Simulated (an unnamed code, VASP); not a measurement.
## EuS: VASP beside the unnamed code

```
Eu S
1.0
     0.00000    2.97850    2.97850
     2.97850    0.00000    2.97850
     2.97850    2.97850    0.00000
Eu S
1 1
Direct
  0.00000 0.00000 0.00000
  0.50000 0.50000 0.50000
```

Alike in both runs: task single point; functional PBE; k mesh 10 × 10 × 10; occupations fermi-dirac, width 0.1 eV; collinear spin; Hubbard terms Eu f U = 3.0 eV.

|  | VASP | unnamed code |
| --- | --- | --- |
| version | VASP 6.6.1 | unnamed code |
| potentials or method | VASP PAW PBE potentials, release 64 (Eu, S), cutoff 600 eV | plane waves, PAW |
| valence electrons in the cell | 23 | 23 |

The unnamed code gave:

| Item | Value |
| --- | --- |
| gap on the k mesh at the Fermi level (eV) | none |
| net moment per atom (μB) | 3.50 |
| size of the moment on the site where the two differ most (μB) | 6.83 |

Problem. Which values does VASP return?

Solution. gap on the k mesh at the Fermi level (eV): none; net moment per atom (μB): 3.50; size of the moment on the site where the two differ most (μB): 6.67.

Site moments also hang on the region over which each program counts them. The programs project onto different local orbitals, so the same U acts differently, and such runs can settle in different states. A gap of «none» marks a metal or a gap that the smearing closes. The unnamed code's warnings: filled band counts differ across k points, stability check not made.

Spin-orbit coupling is off throughout.
